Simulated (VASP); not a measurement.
Input of a VASP 6.6.1 run:

Contents of INCAR:

```
SYSTEM = Si2Mo
PREC = Accurate
ENCUT = 520
EDIFF = 1E-6
ISMEAR = 0
SIGMA = 0.15
LREAL = Auto
LASPH = .TRUE.
NELM = 80
ALGO = Normal
ISIF = 2
LWAVE = .FALSE.
LCHARG = .TRUE.
GGA = PS
LELF = .TRUE.
LVHAR = .TRUE.
NBANDS = 81
```

The input KPOINTS:

```
regular mesh
0
G
  10 10 3
  0 0 0
```

POSCAR

```
Si2Mo
1.0
   -4.5744403910      0.0000000000      0.0000000000
   -2.2872201955     -3.9615815867      0.0000000000
   -0.4574440391     -0.7923163173     13.1331144996
Si Mo
12 6
Direct
    0.6716638696      0.1141647319      0.2500166667
    0.6716638696      0.0141647319      0.7500166667
    0.8358319348      0.6524952681      0.9166833333
    0.8358319348      0.7524952681      0.4166833333
    0.8358319348      0.3116661304      0.0833500000
    0.8358319348      0.2116661304      0.5833500000
    0.3283361304      0.7858286015      0.2500166667
    0.3283361304      0.6858286015      0.7500166667
    0.1641680652     -0.0191686015      0.9166833333
    0.1641680652      0.0808313985      0.4166833333
    0.1641680652      0.6549938696      0.0833500000
    0.1641680652      0.5549938696      0.5833500000
    0.5000000000      0.9833300000      0.0833500000
    0.5000000000      0.8833300000      0.5833500000
    0.5000000000      0.3166633333      0.9166833333
    0.5000000000      0.4166633333      0.4166833333
    0.0000000000      0.4499966667      0.2500166667
    0.0000000000      0.3499966667      0.7500166667
```

Potentials or basis: VASP PAW PBE potentials, release 64 (Si, Mo_sv).

The run is started by

```sh
$ cat potpaw_PBE.64/Si/POTCAR potpaw_PBE.64/Mo_sv/POTCAR > POTCAR
$ mpirun -np 1 vasp_std > vasp.out
```

Problem. Predict the band gap on the k mesh.

Solution. Zero (bands 66 and 67 overlap by 0.32 eV).

Problem. What does it give for the pressure?

Solution. 1.8 GPa.

Problem. Estimate the largest force.

Solution. 3.139 eV/Å.

Forces in eV/Å, atoms in the order of the input:
```
Si   0.039 -0.024 -0.040
Si   0.040 -0.022  0.040
Si   0.102 -0.256  0.331
Si  -0.021 -0.016 -0.040
Si   0.273  0.040 -0.331
Si   0.004  0.026  0.040
Si  -0.018  0.045 -0.166
Si  -0.048 -0.007  0.166
Si  -0.528 -0.466 -0.107
Si   0.009  0.033 -0.037
Si   0.140  0.690  0.107
Si  -0.024 -0.024  0.037
Mo   0.989  1.739  2.419
Mo  -0.042  0.045 -0.109
Mo  -1.012 -1.726 -2.419
Mo  -0.060  0.014  0.109
Mo   0.174  0.121  0.199
Mo  -0.018 -0.211 -0.199
```

Caveat: the cell differs from its parent crystal (the part above a cut slid along it); the PAW data sets were made with another functional, which shifts forces and pressure a little.

The PBEsol single point behind this (18 atoms in its input) took 42 min of wall time on one MPI rank of Intel Xeon Platinum 8488C (Sapphire Rapids). The host was shared with other jobs, which can slow a run.
